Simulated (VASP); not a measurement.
Crystal: Be.

```
Be
1.0
     2.28660    0.00000    0.00000
    -1.14330    1.98025    0.00000
     0.00000    0.00000    3.58330
Be
2
Direct
  0.33333 0.66667 0.25000
  0.66667 0.33333 0.75000
```

- Program: VASP 6.6.1
- Task: relaxation of cell and atoms
- Functional: PBEsol
- Potentials or basis: VASP PAW PBE potentials, release 64 (Be)
- Cutoff: 600 eV
- k mesh: 25 × 25 × 14
- Occupations: fermi-dirac, width 0.05 eV
- Spin: no spin polarisation

At the start: pressure -3.7 GPa; volume 8.11 Å³/atom.

Task: How do energy, volume and symmetry change on relaxing?

Result: Over 8 steps the energy falls by 3.3 meV/atom and the volume is 7.86 Å³/atom (-3.2 %); space group P6_3/mmc (No. 194, to 0.1 Å) before and after.

The path:
```
step  energy change (eV)  largest force (eV/Å)  pressure (GPa)  volume (Å³)
   1              0.0000                0.0000           -3.68        16.23
   2             -0.0064                0.0000           -0.58        15.79
   3             -0.0066                0.0000            0.07        15.71
   4             -0.0066                0.0000            0.15        15.70
   5             -0.0066                0.0000            0.07        15.70
   6             -0.0066                0.0000            0.07        15.70
   7             -0.0066                0.0000            0.07        15.70
   8             -0.0066                0.0000            0.01        15.71
```

Final structure:
```yaml
crystal:
  lattice:
    - [2.25615, 0.00000, 0.00000]
    - [-1.12808, 1.95388, 0.00000]
    - [0.00000, 0.00000, 3.56438]
  atoms:
    - { symbol: Be, position: [0.33333, 0.66667, 0.25000] }
    - { symbol: Be, position: [0.66667, 0.33333, 0.75000] }
```

Caveat: the PAW data sets were made with another functional, which shifts forces and pressure a little.

Time and hardware: the PBEsol cell relaxation behind this (2 atoms in its input) took 68 s (wall time) on one MPI rank of Intel Xeon Platinum 8488C (Sapphire Rapids). The command was `mpirun -np 1 vasp_std > vasp.out`. The host was shared with other jobs.
